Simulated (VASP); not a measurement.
# MgO (CsCl type) (Pm-3m) in VASP: a series of runs

MgO (CsCl type) is run at these levels: r2SCAN; tasks: single point.

Program: VASP 6.6.1. These are calculated values, not measurements. Logs are shortened: lines on timing, memory, paths and dates and some standing lists are left out, and cuts for length are marked.

**1. The cell of the first run**

Symmetry: Pm-3m, No. 221, cubic system. The conventional cell has a = 2.005 Å, b = 2.005 Å, c = 2.005 Å, α = 90.00°, β = 90.00°, γ = 90.00°. Mg (site symmetry m-3m) has 8 O at 1.74 Å and 6 Mg at 2.00 Å within 2.3 Å. Within 2.3 Å of O (site symmetry m-3m) lie 8 Mg at 1.74 Å and 6 O at 2.00 Å.

**2. Single point, r2SCAN (4.03 Å³/atom)**

POSCAR

```
MgO
1.0
    2.0047445690      0.0000000000      0.0000000000
    0.0000000000      2.0047445690      0.0000000000
    0.0000000000      0.0000000000      2.0047445690
Mg O
1 1
Direct
    0.0000000000      0.0000000000      0.0000000000
    0.5000000000      0.5000000000      0.5000000000
```

INCAR.step1

```
PREC = Accurate ; ENCUT = 660
ISMEAR = 0 ; SIGMA = 0.01
LREAL = F ; LASPH = T
NELM = 120 ; NBANDS = 11
GGA = PE ; ALGO = Normal
EDIFF = 1E-5 ; LWAVE = T
LCHARG = F ; GGA_COMPAT = F
```

INCAR.step2

```
PREC = Accurate ; ENCUT = 660
EDIFF = 1E-6 ; ISMEAR = 0
SIGMA = 0.01 ; LREAL = F
LASPH = T ; NELM = 120
ALGO = Normal ; ISIF = 2
LWAVE = F ; LCHARG = F
METAGGA = R2SCAN ; LMIXTAU = T
NBANDS = 11 ; ISTART = 1
GGA_COMPAT = F
```

KPOINTS

```
regular mesh
0
Gamma
  12 12 12
```

Potentials or basis: VASP PAW PBE potentials, release 64 (Mg, O).

Launch:

```sh
$ cat potpaw_PBE.64/Mg/POTCAR potpaw_PBE.64/O/POTCAR > POTCAR
$ cp INCAR.step1 INCAR
$ mpirun -np 1 vasp_std > vasp.out
$ cp INCAR.step2 INCAR
$ mpirun -np 1 vasp_std > vasp.out
```

OUTCAR:

```text
PREC = Accurate
   ENCUT = 660
   EDIFF = 1E-6
   ISMEAR = 0
   LREAL = F
   LASPH = T
   NELM = 120
   ISIF = 2
   METAGGA = R2SCAN
   ISTART = 1

 ion  position               nearest neighbor table
   1  0.000  0.000  0.000-   2 1.74   2 1.74   2 1.74   2 1.74   2 1.74   2 1.74   2 1.74   2 1.74

   2  0.500  0.500  0.500-   1 1.74   1 1.74   1 1.74   1 1.74   1 1.74   1 1.74   1 1.74   1 1.74

  LATTYP: Found a simple cubic cell.
 ALAT       =     2.0047445690

  Lattice vectors:

 A1 = (   2.0047445690,   0.0000000000,   0.0000000000)
 A2 = (   0.0000000000,   2.0047445690,   0.0000000000)
 A3 = (   0.0000000000,   0.0000000000,   2.0047445690)

Analysis of symmetry for initial positions (statically):
=====================================================================
 Subroutine PRICEL returns:
 Original cell was already a primitive cell.

 Routine SETGRP: Setting up the symmetry group for a
 simple cubic supercell.

 Subroutine GETGRP returns: Found 48 space group operations
 (whereof 48 operations were pure point group operations)
 out of a pool of 48 trial point group operations.

The static configuration has the point symmetry O_h .

Analysis of symmetry for dynamics (positions and initial velocities):
=====================================================================
 Subroutine PRICEL returns:
 Original cell was already a primitive cell.

 Routine SETGRP: Setting up the symmetry group for a
 simple cubic supercell.

 Subroutine GETGRP returns: Found 48 space group operations
 (whereof 48 operations were pure point group operations)
 out of a pool of 48 trial point group operations.

The dynamic configuration has the point symmetry O_h .

 Subroutine INISYM returns: Found 48 space group operations
 (whereof 48 operations are pure point group operations),
 and found     1 'primitive' translations

----------------------------------------------------------------------------------------

                                     Primitive cell

  volume of cell :       8.0571

  direct lattice vectors                    reciprocal lattice vectors
     2.004744569  0.000000000  0.000000000     0.498816665  0.000000000  0.000000000
     0.000000000  2.004744569  0.000000000     0.000000000  0.498816665  0.000000000
     0.000000000  0.000000000  2.004744569     0.000000000  0.000000000  0.498816665
[... 90 lines left out ...]
   ISIF   =      2    stress and relaxation
   ISYM   =      2    0-nonsym 1-usesym 2-fastsym
   POTIM  = 0.5000    time-step for ionic-motion
   TEBEG  =    0.0;   TEEND  =   0.0 temperature during run
   PSTRESS=    0.0 pullay stress
   NELECT =       8.0000    total number of electrons
   NUPDOWN=      -1.0000    fix difference up-down
   EMIN   =  10.00;   EMAX   =-10.00  energy-range for DOS
   EFERMI =   0.00;   METHOD = LEGACY
   ISMEAR =     0;   SIGMA  =   0.01  broadening in eV -4-tet -1-fermi 0-gaus
   EFERMI_NEDOS =   21; number of points for ismear=-14 and -15
   IALGO  =     38    algorithm
   IMIX   =      4    mixing-type and parameters
     AMIX     =   0.40;   BMIX     =  1.00
     AMIX_MAG =   1.60;   BMIX_MAG =  1.00
  volume/ion in A,a.u.               =       4.03        27.19
  Fermi-wavevector in a.u.,A,eV,Ry     =   1.633224  3.086346 36.292466  2.667421
  Thomas-Fermi vector in A             =   2.725064
   LORBIT       =      0    0 simple, 1 ext, 2 COOP (PROOUT), +10 PAW based schemes
   METAGGA = R2SCAN    functional components
   LHFCALC =     F    Hartree Fock is set to
   AEXX    =    0.0000 exact exchange contribution
   IVDW    =     0    specifies the selected vdW correction
   LEPSILON=     F    determine dielectric tensor
   LRPA    =     F    only Hartree local field effects (RPA)
 non-spin polarized calculation
 Gauss-broadening in eV      SIGMA  =   0.01
  energy-cutoff  :      660.00
  volume of cell :        8.06
 maximum number of plane-waves:       320
 NGX is ok and might be reduce to    18

 number of electron       8.0000000 magnetization

 Free energy of the ion-electron system (eV)
  ---------------------------------------------------
  ext. energy  EPLUGINS =         0.00000000
  ---------------------------------------------------
  free energy    TOTEN  =        -4.19826392 eV

  energy without entropy =       -4.19826392  energy(sigma->0) =       -4.19826392

 E-fermi :  16.1747     XC(G=0): -16.7638

 val. band max:       16.0273035811   @ k =   0.5000   0.5000   0.0000
 cond. band min:      25.1699175046   @ k =   0.5000   0.5000   0.0000
 fundamental gap:      9.1426139235
 Fermi energy:        16.1747125015

 k-point     1 :       0.0000    0.0000    0.0000
  band No.  band energies     occupation
      1     -11.9199      2.00000
      2      13.8025      2.00000
      3      13.8025      2.00000
      4      13.8025      2.00000
      5      27.5325      0.00000
      6      27.5325      0.00000
      7      33.7683      0.00000
      8      56.7067      0.00000
      9      56.7067      0.00000
     10      56.7067      0.00000
     11      58.0470      0.00000
[... 309 lines left out ...]
 k-point    24 :       0.4167    0.3333    0.0000
  band No.  band energies     occupation
      1      -6.6349      2.00000
      2       5.3349      2.00000
      3       7.4141      2.00000
      4      15.4191      2.00000
      5      28.0005      0.00000
      6      37.7008      0.00000
      7      41.1955      0.00000
      8      43.5227      0.00000
      9      44.2725      0.00000
     10      45.6308      0.00000
     11      55.6718      0.00000

 [... further k-points ...]

------------------------ aborting loop because EDIFF is reached ----------------------------------------

  FORCE on cell =-STRESS in cart. coord.  units (eV):
  Direction    XX          YY          ZZ          XY          YZ          ZX
  --------------------------------------------------------------------------------------
  -------------------------------------------------------------------------------------
  Total       33.5232872     33.5232872     33.5232872     -0.0000000      0.0000000      0.0000000
  in kB     6666.2261584   6666.2261584   6666.2261584     -0.0000000      0.0000000      0.0000000
  external PRESSURE =    6666.2261584 kB  Pullay stress =       0.0000000 kB

 VOLUME and BASIS-vectors are now :
 -----------------------------------------------------------------------------
  energy-cutoff  :      660.00
  volume of cell :        8.06
      direct lattice vectors                 reciprocal lattice vectors
     2.004744569  0.000000000  0.000000000     0.498816665  0.000000000  0.000000000
     0.000000000  2.004744569  0.000000000     0.000000000  0.498816665  0.000000000
     0.000000000  0.000000000  2.004744569     0.000000000  0.000000000  0.498816665

 POSITION                                       TOTAL-FORCE (eV/Angst)
 -----------------------------------------------------------------------------------
      0.00000      0.00000      0.00000         0.000000      0.000000      0.000000
      1.00237      1.00237      1.00237         0.000000      0.000000      0.000000
 -----------------------------------------------------------------------------------
    total drift:                                0.000000     -0.000000      0.000000

  FREE ENERGIE OF THE ION-ELECTRON SYSTEM (eV)
  ---------------------------------------------------
  free  energy   TOTEN  =        -4.1982639240 eV

  energy  without entropy=       -4.1982639240  energy(sigma->0) =       -4.19826392
```

It took 31 s on 1 thread of Intel Xeon Platinum 8259CL at 2.50GHz (Skylake/Cascade Lake), shared host; peak memory 0.13 GiB.

The run converged, but its numbers aren't listed here, since they failed a check.

Caveat: the cell stands under pressure; the PAW data sets were made with another functional, which shifts forces and pressure a little.

**3. Single point, r2SCAN (4.21 Å³/atom)**

This run uses another cell than the first one, of 4.21 Å³/atom.

POSCAR

```
MgO
1.0
    2.0350094275      0.0000000000      0.0000000000
    0.0000000000      2.0350094275      0.0000000000
    0.0000000000      0.0000000000      2.0350094275
Mg O
1 1
Direct
    0.0000000000      0.0000000000      0.0000000000
    0.5000000000      0.5000000000      0.5000000000
```

INCAR.step1

```
SYSTEM = MgO
PREC = Accurate
ENCUT = 660
ISMEAR = 0
SIGMA = 0.01
LREAL = .FALSE.
LASPH = .TRUE.
NELM = 120
NBANDS = 11
GGA = PE
ALGO = Normal
EDIFF = 1E-5
LWAVE = .TRUE.
LCHARG = .FALSE.
GGA_COMPAT = .FALSE.
```

INCAR.step2

```
SYSTEM = MgO
PREC = Accurate
ENCUT = 660
EDIFF = 1E-6
ISMEAR = 0
SIGMA = 0.01
LREAL = .FALSE.
LASPH = .TRUE.
NELM = 120
ALGO = Normal
ISIF = 2
LWAVE = .FALSE.
LCHARG = .FALSE.
METAGGA = R2SCAN
LMIXTAU = .TRUE.
NBANDS = 11
ISTART = 1
GGA_COMPAT = .FALSE.
```

KPOINTS

```
regular mesh
0
G
  12 12 12
  0 0 0
```

Potentials or basis: VASP PAW PBE potentials, release 64 (Mg, O).

Launch:

```sh
$ cat potpaw_PBE.64/Mg/POTCAR potpaw_PBE.64/O/POTCAR > POTCAR
$ cp INCAR.step1 INCAR
$ mpirun -np 1 vasp_std > vasp.out
$ cp INCAR.step2 INCAR
$ mpirun -np 1 vasp_std > vasp.out
```

It took 32 s on 1 thread of Intel Xeon Platinum 8259CL at 2.50GHz (Skylake/Cascade Lake), shared host; peak memory 0.13 GiB.

The run converged. Its results:

- Free energy: -5.6323 eV
- Pressure: 573.7 GPa
- Band gap on the k mesh: 8.95 eV

Levels at points of the mesh, in eV from the valence-band top:
| k point | band 1 | band 2 | band 3 | band 4 | band 5 | band 6 | band 7 | band 8 | band 9 |
| --- | --- | --- | --- | --- | --- | --- | --- | --- | --- |
| (0.00, 0.00, 0.00) | -27.36 | -2.16 | -2.16 | -2.16 | 11.62 | 11.62 | 16.51 | 39.49 | 39.49 |
| (0.50, 0.00, 0.00) | -23.39 | -13.12 | -1.70 | -1.70 | 18.73 | 19.75 | 22.25 | 22.98 | 29.77 |
| (0.50, 0.50, 0.00) | -21.42 | -9.94 | -9.94 | 0.00 | 8.95 | 22.72 | 25.44 | 25.44 | 26.73 |
| (0.50, 0.50, 0.50) | -17.63 | -9.61 | -9.61 | -9.61 | 13.10 | 13.10 | 13.10 | 34.25 | 34.25 |

Caveat: the cell stands under pressure; the PAW data sets were made with another functional, which shifts forces and pressure a little.

**4. Single point, r2SCAN (4.40 Å³/atom)**

This run uses another cell than the first one, of 4.40 Å³/atom.

POSCAR

```
MgO
1.0
    2.0643999022      0.0000000000      0.0000000000
    0.0000000000      2.0643999022      0.0000000000
    0.0000000000      0.0000000000      2.0643999022
Mg O
1 1
Direct
    0.0000000000      0.0000000000      0.0000000000
    0.5000000000      0.5000000000      0.5000000000
```

INCAR.step1

```
SYSTEM = MgO
PREC     = Accurate       ! precision mode
ENCUT    = 660            ! plane-wave cutoff, eV
ISMEAR   = 0              ! smearing method
SIGMA    = 0.01           ! smearing width, eV
LREAL    = .False.        ! projectors in reciprocal space
LASPH    = .True.         ! aspherical terms in the spheres
NELM     = 120            ! most SCF steps
NBANDS   = 11             ! bands
GGA      = PE             ! functional
ALGO     = Normal         ! electronic algorithm
EDIFF    = 1E-5           ! SCF threshold, eV
LWAVE    = .True.         ! write WAVECAR
LCHARG   = .False.        ! write CHGCAR
GGA_COMPAT= .False.
```

INCAR.step2

```
SYSTEM = MgO
PREC     = Accurate       ! precision mode
ENCUT    = 660            ! plane-wave cutoff, eV
EDIFF    = 1E-6           ! SCF threshold, eV
ISMEAR   = 0              ! smearing method
SIGMA    = 0.01           ! smearing width, eV
LREAL    = .False.        ! projectors in reciprocal space
LASPH    = .True.         ! aspherical terms in the spheres
NELM     = 120            ! most SCF steps
ALGO     = Normal         ! electronic algorithm
ISIF     = 2              ! what is computed and relaxed
LWAVE    = .False.        ! write WAVECAR
LCHARG   = .False.        ! write CHGCAR
METAGGA  = R2SCAN         ! meta-GGA
LMIXTAU  = .True.       
NBANDS   = 11             ! bands
ISTART   = 1            
GGA_COMPAT= .False.
```

KPOINTS

```
regular mesh
0
Gamma
  12 12 12
  0 0 0
```

Launch:

```sh
$ cat potpaw_PBE.64/Mg/POTCAR potpaw_PBE.64/O/POTCAR > POTCAR
$ cp INCAR.step1 INCAR
$ mpirun -np 1 vasp_std > vasp.out
$ cp INCAR.step2 INCAR
$ mpirun -np 1 vasp_std > vasp.out
```

Wall time 30 s (1 thread of Intel Xeon Platinum 8259CL at 2.50GHz (Skylake/Cascade Lake), shared host); peak memory 0.13 GiB.

Results (log left out):

* Free energy: -6.8683 eV
* Pressure: 495.1 GPa
* Band gap on the k mesh: 8.77 eV

Levels at points of the mesh, in eV from the valence-band top:
```csv
k point,band 1,band 2,band 3,band 4,band 5,band 6,band 7,band 8,band 9
"(0.00, 0.00, 0.00)",-26.80,-2.09,-2.09,-2.09,11.71,11.71,15.39,38.30,38.30
"(0.50, 0.00, 0.00)",-23.05,-12.66,-1.60,-1.60,17.89,19.58,22.05,22.08,29.07
"(0.50, 0.50, 0.00)",-21.08,-9.60,-9.60,0.00,8.77,22.14,24.55,24.55,26.38
"(0.50, 0.50, 0.50)",-17.58,-9.14,-9.14,-9.14,12.74,12.74,12.74,33.25,33.25
```

Caveat: the cell stands under pressure; the PAW data sets were made with another functional, which shifts forces and pressure a little. A k mesh can miss the band edges.

**5. Single point, r2SCAN (4.58 Å³/atom)**

This run uses another cell than the first one, of 4.58 Å³/atom.

POSCAR

```
MgO
1.0
    2.0929765362      0.0000000000      0.0000000000
    0.0000000000      2.0929765362      0.0000000000
    0.0000000000      0.0000000000      2.0929765362
Mg O
1 1
Direct
    0.0000000000      0.0000000000      0.0000000000
    0.5000000000      0.5000000000      0.5000000000
```

INCAR.step1

```
ALGO     = Normal         # electronic algorithm
EDIFF    = 1E-5           # SCF threshold, eV
ENCUT    = 660            # plane-wave cutoff, eV
GGA      = PE             # functional
GGA_COMPAT= F            
ISMEAR   = 0              # smearing method
LASPH    = T              # aspherical terms in the spheres
LCHARG   = F              # write CHGCAR
LREAL    = F              # projectors in reciprocal space
LWAVE    = T              # write WAVECAR
NBANDS   = 11             # bands
NELM     = 120            # most SCF steps
PREC     = Accurate       # precision mode
SIGMA    = 0.01           # smearing width, eV
```

INCAR.step2

```
ALGO     = Normal         # electronic algorithm
EDIFF    = 1E-6           # SCF threshold, eV
ENCUT    = 660            # plane-wave cutoff, eV
GGA_COMPAT= F            
ISIF     = 2              # what is computed and relaxed
ISMEAR   = 0              # smearing method
ISTART   = 1            
LASPH    = T              # aspherical terms in the spheres
LCHARG   = T              # write CHGCAR
LELF     = T              # ELF
LMIXTAU  = T            
LREAL    = F              # projectors in reciprocal space
LVHAR    = T            
LWAVE    = F              # write WAVECAR
METAGGA  = R2SCAN         # meta-GGA
NBANDS   = 11             # bands
NELM     = 120            # most SCF steps
PREC     = Accurate       # precision mode
SIGMA    = 0.01           # smearing width, eV
```

KPOINTS

```
k-points
0
Gamma
  12 12 12
```

Launch:

```sh
$ cat potpaw_PBE.64/Mg/POTCAR potpaw_PBE.64/O/POTCAR > POTCAR
$ cp INCAR.step1 INCAR
$ mpirun -np 1 vasp_std > vasp.out
$ cp INCAR.step2 INCAR
$ mpirun -np 1 vasp_std > vasp.out
```

It took 33 s on 1 thread of Intel Xeon Platinum 8259CL at 2.50GHz (Skylake/Cascade Lake), shared host; peak memory 0.13 GiB.

Results (log left out):

```yaml
Free_energy: -7.9370 eV
Pressure: 428.3 GPa
Band_gap_on_the_k_mesh: 8.60 eV
```

Levels at points of the mesh, in eV from the valence-band top:
```csv
k point,band 1,band 2,band 3,band 4,band 5,band 6,band 7,band 8,band 9
"(0.00, 0.00, 0.00)",-26.27,-2.02,-2.02,-2.02,11.79,11.79,14.37,37.15,37.15
"(0.50, 0.00, 0.00)",-22.72,-12.23,-1.51,-1.51,17.11,19.41,21.19,21.91,28.42
"(0.50, 0.50, 0.00)",-20.78,-9.28,-9.28,0.00,8.60,21.60,23.73,23.73,26.04
"(0.50, 0.50, 0.50)",-17.52,-8.71,-8.71,-8.71,12.41,12.41,12.41,32.31,32.31
```

Caveat: the cell stands under pressure; the PAW data sets were made with another functional, which shifts forces and pressure a little.

**6. Summary**

| cell | gap on the mesh (eV) | pressure (GPa) |
| --- | --- | --- |
| a = 2.035 Å, 2 atoms | 8.95 | 573.7 |
| a = 2.064 Å, 2 atoms | 8.77 | 495.1 |
| a = 2.093 Å, 2 atoms | 8.60 | 428.3 |

Alike in all rows: task single point; level r2SCAN; potentials or basis VASP PAW PBE potentials, release 64 (Mg, O); no spin polarisation; k mesh 12 × 12 × 12; cutoff (eV) 660; smearing gaussian 0.01 eV.

Caveats: the cell stands under pressure; the PAW data sets were made with another functional, which shifts forces and pressure a little.

Absolute energies hang on the potentials; compare differences alone.
